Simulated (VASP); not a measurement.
# CmAs: equation of state with PBE

CmAs:

```
Cm As
1.0
     0.00000    2.95050    2.95050
     2.95050    0.00000    2.95050
     2.95050    2.95050    0.00000
Cm As
1 1
Direct
  0.50000 0.50000 0.50000
  0.00000 0.00000 0.00000
```

```json
{"Program": "VASP 6.6.1", "Task": "equation of state", "Functional": "PBE", "Potentials or basis": "VASP PAW PBE potentials, release 64 (Cm, As)", "Cutoff": "520 eV", "k mesh": "8 × 8 × 8", "Occupations": "fermi-dirac, width 0.05 eV", "Spin": "collinear spin", "Starting moments": "[7.0, 0.0] μB", "Further INCAR settings": "ALGO = Normal; EDIFF = 1e-07; NBANDS = 22"}
```

```yaml
Equilibrium_volume: 25.93 Å³/atom
Bulk_modulus: 68 GPa
Pressure_derivative_of_the_bulk_modulus: 3.8
```

Energy against volume, from the lowest point:
```tsv
volume (Å³/atom)	energy (meV/atom)
24.658	13.81
25.172	4.43
25.685	0.00
26.199	0.08
26.713	4.22
27.227	12.09
```

All runs of the series together: 19 min on 1 thread of Intel(R) Xeon(R) Platinum 8375C CPU @ 2.90GHz (Ice Lake), with other jobs on the host.

Caveat: the magnetic or orbital state may not be the lowest. Zero-point motion and thermal expansion aren't in these numbers.
